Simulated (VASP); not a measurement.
# Al (C2/m) in VASP: relaxation of cell and atoms with PBE

Aim: the relaxation of cell and atoms of Al with PBE.

Everything below comes from runs of VASP 6.6.1. Logs are shortened: lines on timing, memory, paths and dates and some standing lists are left out, and cuts for length are marked.

### Step 1. The cell of the first run

The structure is monoclinic, space group C2/m (No. 12). The conventional cell has a = 4.923 Å, b = 2.830 Å, c = 9.781 Å, α = 90.00°, β = 101.72°, γ = 90.00°. Al (site symmetry m) has 12 Al at 2.83 to 2.92 Å within 3.7 Å. Within 3.7 Å of Al (site symmetry m) lie 12 Al at 2.83 to 3.05 Å.

### Step 2. Relaxation of cell and atoms, PBE

Input file INCAR:

```
SYSTEM = Al
ALGO = Fast
EDIFF = 1E-6
EDIFFG = -0.01
ENCUT = 600
GGA = PE
IBRION = 2
ISIF = 3
ISMEAR = 0
LASPH = .True.
LCHARG = .False.
LREAL = .False.
LWAVE = .False.
NELM = 100
NSW = 100
PREC = Accurate
SIGMA = 0.1
```

Input file KPOINTS:

```
k-points
0
Gamma
  18 18 6
  0 0 0
```

Input file POSCAR:

```
Al
1.0
    2.4616837959     -1.4148332508      0.0000000000
    2.4616837959      1.4148332508      0.0000000000
   -1.9870631465      0.0000000000      9.5765400800
Al
4
Direct
    0.2191799021      0.2191799021      0.1231318842
    0.7808200979      0.7808200979      0.8768681158
    0.3648738324      0.3648738324      0.6273705298
    0.6351261676      0.6351261676      0.3726294702
```

Potentials or basis: VASP PAW PBE potentials, release 64 (Al).

Command:

```console
> cat potpaw_PBE.64/Al/POTCAR > POTCAR
> mpirun -np 1 vasp_std > vasp.out
```

OUTCAR:

```text
SYSTEM = Al
   EDIFF = 1E-6
   EDIFFG = -0.01
   ENCUT = 600
   GGA = PE
   IBRION = 2
   ISIF = 3
   ISMEAR = 0
   LASPH = .True.
   LREAL = .False.
   NELM = 100
   NSW = 100
   PREC = Accurate

 ion  position               nearest neighbor table
   1  0.219  0.219  0.123-   4 2.85   2 2.86   2 2.86   2 2.89   4 2.92   4 2.92
   2  0.781  0.781  0.877-   3 2.85   1 2.86   1 2.86   1 2.89   3 2.92   3 2.92
   3  0.365  0.365  0.627-   2 2.85   4 2.89   4 2.89   2 2.92   2 2.92   4 3.05
   4  0.635  0.635  0.373-   1 2.85   3 2.89   3 2.89   1 2.92   1 2.92   3 3.05

  LATTYP: Found a base centered monoclinic cell.
 ALAT       =     4.9233675918
 B/A-ratio  =     0.5747420742
 C/A-ratio  =     1.9865505066
 COS(beta)  =    -0.2031654222

  Lattice vectors:

 A1 = (   2.4616837959,  -1.4148332508,   0.0000000000)
 A2 = (   2.4616837959,   1.4148332508,   0.0000000000)
 A3 = (  -1.9870631465,   0.0000000000,   9.5765400800)

Analysis of symmetry for initial positions (statically):
=====================================================================
 Subroutine PRICEL returns:
 Original cell was already a primitive cell.

 Routine SETGRP: Setting up the symmetry group for a
 base centered monoclinic supercell.

 Subroutine GETGRP returns: Found  4 space group operations
 (whereof  4 operations were pure point group operations)
 out of a pool of  4 trial point group operations.

The static configuration has the point symmetry C_2h.

Analysis of symmetry for dynamics (positions and initial velocities):
=====================================================================
 Subroutine PRICEL returns:
 Original cell was already a primitive cell.

 Routine SETGRP: Setting up the symmetry group for a
 base centered monoclinic supercell.

 Subroutine GETGRP returns: Found  4 space group operations
 (whereof  4 operations were pure point group operations)
 out of a pool of  4 trial point group operations.

The dynamic configuration has the point symmetry C_2h.

 Subroutine INISYM returns: Found  4 space group operations
 (whereof  4 operations are pure point group operations),
 and found     1 'primitive' translations

----------------------------------------------------------------------------------------

                                     Primitive cell

  volume of cell :      66.7077

  direct lattice vectors                    reciprocal lattice vectors
     2.461683796 -1.414833251  0.000000000     0.203113008 -0.353398536  0.042144487
     2.461683796  1.414833251  0.000000000     0.203113008  0.353398536  0.042144487
    -1.987063146  0.000000000  9.576540080     0.000000000  0.000000000  0.104421847

  length of vectors
     2.839302773  2.839302773  9.780518384     0.409782353  0.409782353  0.104421847

  position of ions in fractional coordinates (direct lattice)
     0.219179902  0.219179902  0.123131884
     0.780820098  0.780820098  0.876868116
     0.364873832  0.364873832  0.627370530
     0.635126168  0.635126168  0.372629470

  ion indices of the primitive-cell ions
   primitive index   ion index
                 1           1
                 2           2
                 3           3
                 4           4

----------------------------------------------------------------------------------------

 KPOINTS: k-points

Automatic generation of k-mesh.
 Grid dimensions read from file:
 generate k-points for:   18   18    6

 Generating k-lattice:

  Cartesian coordinates                     Fractional coordinates (reciprocal lattice)
     0.011284056 -0.019633252  0.002341360     0.055555556  0.000000000  0.000000000
     0.011284056  0.019633252  0.002341360     0.000000000  0.055555556  0.000000000
     0.000000000  0.000000000  0.017403641     0.000000000  0.000000000  0.166666667

  Length of vectors
     0.022765686  0.022765686  0.017403641

  Shift w.r.t. Gamma in fractional coordinates (k-lattice)
     0.000000000  0.000000000  0.000000000

 Subroutine IBZKPT returns following result:
 ===========================================

 Found    524 irreducible k-points:

 Following reciprocal coordinates:
            Coordinates               Weight
  0.000000  0.000000  0.000000      1.000000
  0.055556  0.000000 -0.000000      4.000000
  0.111111  0.000000 -0.000000      4.000000
  0.166667  0.000000  0.000000      4.000000
  0.222222 -0.000000  0.000000      4.000000
  0.277778  0.000000 -0.000000      4.000000
[... 16 lines left out ...]
 -0.277778  0.055556  0.000000      4.000000
 -0.222222  0.055556 -0.000000      4.000000
 [... further k-points ...]
   k-points           NKPTS =    524   k-points in BZ     NKDIM =    524   number of bands    NBANDS=     10
   number of dos      NEDOS =    301   number of ions     NIONS =      4
   total plane-waves  NPLWV =  46080
   dimension x,y,z NGX =    24 NGY =   24 NGZ =   80
   dimension x,y,z NGXF=    48 NGYF=   48 NGZF=  160
   ions per type =               4
   NGX,Y,Z   is equivalent  to a cutoff of  14.05, 14.05, 13.60 a.u.
   NGXF,Y,Z  is equivalent  to a cutoff of  28.10, 28.10, 27.20 a.u.
 SYSTEM =  Al
   PREC   = accura    normal or accurate (medium, high low for compatibility)
   ISTART =      0    job   : 0-new  1-cont  2-samecut
   ICHARG =      2    charge: 1-file 2-atom 10-const
   ISPIN  =      1    spin polarized calculation?
   LNONCOLLINEAR =      F non collinear calculations
   LSORBIT =      F    spin-orbit coupling
   LASPH  =      T    aspherical Exc in radial PAW
   ENCUT  =  600.0 eV  44.10 Ry    6.64 a.u.   5.67  5.67 19.53*2*pi/ulx,y,z
   NELM   =    100;   NELMIN=  2; NELMDL= -5     # of ELM steps
   EDIFF  = 0.1E-05   stopping-criterion for ELM
   LREAL  =      F    real-space projection
   EDIFFG = -.1E-01   stopping-criterion for IOM
   NSW    =    100    number of steps for IOM
   IBRION =      2    ionic relax: 0-MD 1-quasi-New 2-CG
   NFREE  =      1    steps in history (QN), initial steepest desc. (CG)
   ISIF   =      3    stress and relaxation
   ISYM   =      2    0-nonsym 1-usesym 2-fastsym
   POTIM  = 0.5000    time-step for ionic-motion
   TEBEG  =    0.0;   TEEND  =   0.0 temperature during run
   PSTRESS=    0.0 pullay stress
   NELECT =      12.0000    total number of electrons
   NUPDOWN=      -1.0000    fix difference up-down
   EMIN   =  10.00;   EMAX   =-10.00  energy-range for DOS
   EFERMI =   0.00;   METHOD = LEGACY
   ISMEAR =     0;   SIGMA  =   0.10  broadening in eV -4-tet -1-fermi 0-gaus
   EFERMI_NEDOS =   21; number of points for ismear=-14 and -15
   IALGO  =     68    algorithm
   IMIX   =      4    mixing-type and parameters
     AMIX     =   0.40;   BMIX     =  1.00
     AMIX_MAG =   1.60;   BMIX_MAG =  1.00
  volume/ion in A,a.u.               =      16.68       112.54
  Fermi-wavevector in a.u.,A,eV,Ry     =   0.924152  1.746393 11.620139  0.854056
  Thomas-Fermi vector in A             =   2.049866
   LORBIT       =      0    0 simple, 1 ext, 2 COOP (PROOUT), +10 PAW based schemes
   GGA     = PE    functional components
   LHFCALC =     F    Hartree Fock is set to
   AEXX    =    0.0000 exact exchange contribution
   IVDW    =     0    specifies the selected vdW correction
   LEPSILON=     F    determine dielectric tensor
   LRPA    =     F    only Hartree local field effects (RPA)
 conjugate gradient relaxation of ions
 non-spin polarized calculation
 RMM-DIIS sequential band-by-band and
 Gauss-broadening in eV      SIGMA  =   0.10
  energy-cutoff  :      600.00
  volume of cell :       66.71
 maximum number of plane-waves:      2252
   NGX = 11   NGY = 11   NGZ = 39

--------------------------------------- Ionic step        1  -------------------------------------------

 number of electron      12.0000000 magnetization

 Free energy of the ion-electron system (eV)
  ---------------------------------------------------
  ext. energy  EPLUGINS =         0.00000000
  ---------------------------------------------------
  free energy    TOTEN  =       -14.91954614 eV

  energy without entropy =      -14.91084210  energy(sigma->0) =      -14.91519412

------------------------ aborting loop because EDIFF is reached ----------------------------------------

  FORCE on cell =-STRESS in cart. coord.  units (eV):
  Direction    XX          YY          ZZ          XY          YZ          ZX
  --------------------------------------------------------------------------------------
  -------------------------------------------------------------------------------------
  Total       -0.0105350      0.1157277     -0.5039578      0.0000000      0.0000000      0.1671281
  in kB       -0.2530286      2.7795329    -12.1039918      0.0000000      0.0000000      4.0140597
  external PRESSURE =      -3.1924958 kB  Pullay stress =       0.0000000 kB
[... 95 lines left out ...]
  FREE ENERGIE OF THE ION-ELECTRON SYSTEM (eV)
  ---------------------------------------------------
  free  energy   TOTEN  =       -14.9276392005 eV

  energy  without entropy=      -14.9192528475  energy(sigma->0) =      -14.92344602

[... ionic steps 4 to 18 ...]

--------------------------------------- Ionic step       19  -------------------------------------------

 number of electron      12.0000000 magnetization

------------------------ aborting loop because EDIFF is reached ----------------------------------------

  FORCE on cell =-STRESS in cart. coord.  units (eV):
  Direction    XX          YY          ZZ          XY          YZ          ZX
  --------------------------------------------------------------------------------------
  -------------------------------------------------------------------------------------
  Total       -0.0690594      0.0097391     -0.0065803      0.0000000      0.0000000     -0.0024725
  in kB       -1.6673948      0.2351454     -0.1588783      0.0000000      0.0000000     -0.0596965
  external PRESSURE =      -0.5303759 kB  Pullay stress =       0.0000000 kB
[... 61 lines left out ...]
  energy  without entropy=      -14.9298036215  energy(sigma->0) =      -14.93350830

--------------------------------------- Ionic step       21  -------------------------------------------

 number of electron      12.0000000 magnetization

 Free energy of the ion-electron system (eV)
  ---------------------------------------------------
  ext. energy  EPLUGINS =         0.00000000
  ---------------------------------------------------
  free energy    TOTEN  =       -14.93723334 eV

  energy without entropy =      -14.92977313  energy(sigma->0) =      -14.93350323

 E-fermi :   7.9266     XC(G=0): -10.1815

 val. band max:        7.9235239667   @ k =   0.5000   0.5000   0.5000
 cond. band min:       7.9285346986   @ k =  -0.2222   0.2222   0.5000
 fundamental gap:      0.0050107319
 Fermi energy:         7.9266151109

 k-point     1 :       0.0000    0.0000    0.0000
  band No.  band energies     occupation
      1      -3.1520      2.00000
      2      -1.4632      2.00000
      3      -1.4563      2.00000
      4       3.3940      2.00000
      5       3.6100      2.00000
      6      11.4319      0.00000
      7      11.4348      0.00000
      8      18.6547      0.00000
      9      18.7077      0.00000
     10      18.8853      0.00000
[... 287 lines left out ...]
 k-point    24 :      -0.2222    0.0556   -0.0000
  band No.  band energies     occupation
      1      -1.5926      2.00000
      2      -0.1018      2.00000
      3       0.2636      2.00000
      4       4.6037      2.00000
      5       5.3457      2.00000
      6      10.0936      0.00000
      7      10.6790      0.00000
      8      12.1360      0.00000
      9      12.6010      0.00000
     10      13.4703      0.00000

 [... further k-points ...]

------------------------ aborting loop because EDIFF is reached ----------------------------------------

  FORCE on cell =-STRESS in cart. coord.  units (eV):
  Direction    XX          YY          ZZ          XY          YZ          ZX
  --------------------------------------------------------------------------------------
  -------------------------------------------------------------------------------------
  Total        0.0178139      0.0267125     -0.0083654      0.0000000      0.0000000      0.0037217
  in kB        0.4305832      0.6456719     -0.2022016      0.0000000      0.0000000      0.0899568
  external PRESSURE =       0.2913512 kB  Pullay stress =       0.0000000 kB
[... 19 lines left out ...]
  FREE ENERGIE OF THE ION-ELECTRON SYSTEM (eV)
  ---------------------------------------------------
  free  energy   TOTEN  =       -14.9372333393 eV

  energy  without entropy=      -14.9297731284  energy(sigma->0) =      -14.93350323

 reached required accuracy - stopping structural energy minimisation
```

It took 17 min on 1 thread of Intel Xeon 6975P-C (Granite Rapids), shared host; peak memory 0.5 GiB.

Results:

```
Free energy                           : -14.9372 eV
Relaxed volume                        : 16.57 Å³/atom
Relaxed cell                          : a = 2.866 Å, b = 2.866 Å, c = 9.474 Å, α = 98.63°, β = 98.63°, γ = 59.87°
Space group after relaxing (to 0.1 Å) : R-3m (No. 166)
Energy gained by relaxing             : 4.4 meV/atom
Ionic steps                           : 21
Pressure after relaxing               : 0.0 GPa
Largest force after relaxing          : 0.006 eV/Å
Band gap on the k mesh                : zero (bands 6 and 7 overlap by 6.00 eV)
```

Forces in eV/Å, atoms in the order of the input:
```
Al   0.001  0.000  0.000
Al  -0.001  0.000  0.000
Al   0.004  0.000  0.005
Al  -0.004  0.000 -0.005
```

Step by step:
| step | energy change (eV) | largest force (eV/Å) | pressure (GPa) | volume (Å³) |
| --- | --- | --- | --- | --- |
| 1 | 0.0000 | 0.0342 | -0.32 | 66.71 |
| 2 | -0.0035 | 0.0332 | 0.01 | 66.39 |
| 3 | -0.0081 | 0.0512 | 1.06 | 65.47 |
| 4 | -0.0099 | 0.0518 | 0.93 | 65.57 |
| 5 | -0.0115 | 0.0523 | 0.69 | 65.77 |
| 6 | -0.0126 | 0.0461 | 0.39 | 66.01 |
| 7 | -0.0134 | 0.0370 | -0.10 | 66.42 |
| 8 | -0.0136 | 0.0348 | -0.08 | 66.41 |
| 9 | -0.0140 | 0.0329 | -0.02 | 66.35 |
| 10 | -0.0144 | 0.0389 | 0.11 | 66.23 |
| 11 | -0.0146 | 0.0385 | 0.09 | 66.25 |
| 12 | -0.0152 | 0.0374 | 0.04 | 66.29 |
| 13 | -0.0160 | 0.0375 | -0.07 | 66.38 |
| 14 | -0.0160 | 0.0404 | -0.28 | 66.56 |
| 15 | -0.0163 | 0.0387 | -0.17 | 66.47 |
| 16 | -0.0169 | 0.0265 | -0.04 | 66.35 |
| 17 | -0.0172 | 0.0141 | 0.17 | 66.17 |
| 18 | -0.0175 | 0.0155 | 0.02 | 66.30 |
| 19 | -0.0176 | 0.0173 | -0.05 | 66.36 |
| 20 | -0.0177 | 0.0108 | -0.01 | 66.32 |
| 21 | -0.0177 | 0.0061 | 0.03 | 66.28 |

Final structure:
```xyz
4
Lattice="2.4833 -1.4301 0.0479 2.4833 1.4301 0.0479 -1.8198 0.0000 9.2975" Properties=species:S:1:pos:R:3 pbc="T T T"
Al    0.8059    0.0000    1.1709
Al    2.3408    0.0000    8.2224
Al    0.7237    0.0000    5.8590
Al    2.4230    0.0000    3.5343
```
